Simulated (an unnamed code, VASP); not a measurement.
## AlN: VASP beside the unnamed code

The input POSCAR:

```
AlN
1.0
    3.0971640999      0.0000000000      0.0000000000
   -1.5485820500      2.6822227902      0.0000000000
    0.0000000000      0.0000000000     10.0339471204
Al N
4 4
Direct
    0.0000000000      0.0000000000     -0.0012653835
    0.3333333333      0.6666666667      0.2498392703
    0.0000000000      0.0000000000      0.4987346165
    0.6666666667      0.3333333333      0.7498392703
    0.0000000000      0.0000000000      0.1882105659
    0.3333333333      0.6666666667      0.4382155474
    0.0000000000      0.0000000000      0.6882105659
    0.6666666667      0.3333333333      0.9382155474
```

Contents of INCAR.step1:

```
PREC = Accurate
ENCUT = 520
EDIFF = 1E-5
ISMEAR = 0
SIGMA = 0.01
LREAL = False
LASPH = True
NELM = 120
ALGO = Normal
ISIF = 2
LWAVE = True
LCHARG = False
GGA = PE
NBANDS = 26
GGA_COMPAT = False
```

Contents of INCAR.step2:

```
PREC = Accurate
ENCUT = 520
EDIFF = 1E-6
ISMEAR = 0
SIGMA = 0.01
LREAL = False
LASPH = True
NELM = 120
ALGO = Normal
ISIF = 2
LWAVE = False
LCHARG = False
GGA = PE
LHFCALC = True
AEXX = 0.25
PRECFOCK = Normal
ISTART = 1
NBANDS = 26
GGA_COMPAT = False
```

File KPOINTS:

```
regular mesh
0
Gamma
  6 6 2
```

Input for the unnamed code:

```yaml
crystal:
  lattice:
    - [3.0971640999, 0.0, 0.0]
    - [-1.54858205, 2.6822227902, 0.0]
    - [0.0, 0.0, 10.0339471204]
  atoms:
    - { symbol: Al, position: [0.0, 0.0, -0.0012653835] }
    - { symbol: Al, position: [0.3333333333, 0.6666666667, 0.2498392703] }
    - { symbol: Al, position: [0.0, 0.0, 0.4987346165] }
    - { symbol: Al, position: [0.6666666667, 0.3333333333, 0.7498392703] }
    - { symbol: "N", position: [0.0, 0.0, 0.1882105659] }
    - { symbol: "N", position: [0.3333333333, 0.6666666667, 0.4382155474] }
    - { symbol: "N", position: [0.0, 0.0, 0.6882105659] }
    - { symbol: "N", position: [0.6666666667, 0.3333333333, 0.9382155474] }
kpoints:
  mp_grid: { grid: [6, 6, 2] }
  band_path:
    path:
      - [0.0, 0.0, 0.0]
      - [0.5, 0.0, 0.0]
      - [0.3333333333, 0.3333333333, 0.0]
      - [0.0, 0.0, 0.5]
      - [0.5, 0.0, 0.5]
      - [0.3333333333, 0.3333333333, 0.5]
      - [0.0, 0.5, 0.0]
    npoints: 1
hamiltonian:
  xc: pbe0
scf:
  occupations: { method: fixed }
  n_extra_bands: 6
output:
  forces: true
  stress: true
  eigenvalues: true
  write_density: true
  write_potential: true
  elf: true
  volumetric_format: npy
```

Alike in both runs: task single point; functional PBE0; k mesh 6 × 6 × 2; no spin polarisation.

|  | VASP | unnamed code |
| --- | --- | --- |
| version | VASP 6.6.1 | unnamed code |
| potentials or method | VASP PAW PBE potentials, release 64 (Al, N) | plane waves, PAW |
| plane-wave cutoff (eV) | 520 | 420 |
| occupations | gaussian, width 0.01 eV | fixed |
| valence electrons in the cell | 32 | 32 |

The unnamed code gave:

```
gap on the k mesh at the Fermi level (eV)                     : 6.04
pressure (GPa)                                                : -0.7
traceless stress, the component that is largest in VASP (GPa) : -0.09
rms of the force components (eV/Å)                            : 0.004
```

Estimate VASP's values.

gap on the k mesh at the Fermi level (eV): 6.06; pressure (GPa): -0.8; traceless stress, the component that is largest in VASP (GPa): -0.07; rms of the force components (eV/Å): 0.003.

Atom by atom the forces differ by 0.001 eV/Å (rms over components). The unnamed code's warnings: stress exchange threshold loose, stress scf threshold loose.

How long it took:

- unnamed code: 15 s of wall time on 1 NVIDIA H100 GPU, with 2 threads of an AMD EPYC 7R13 (Zen 3).

Each time is that of a single run on a host shared with other jobs, which can slow it. A run may also have computed things that aren't shown. The unnamed code was a development build. These times show the scale of the cost.
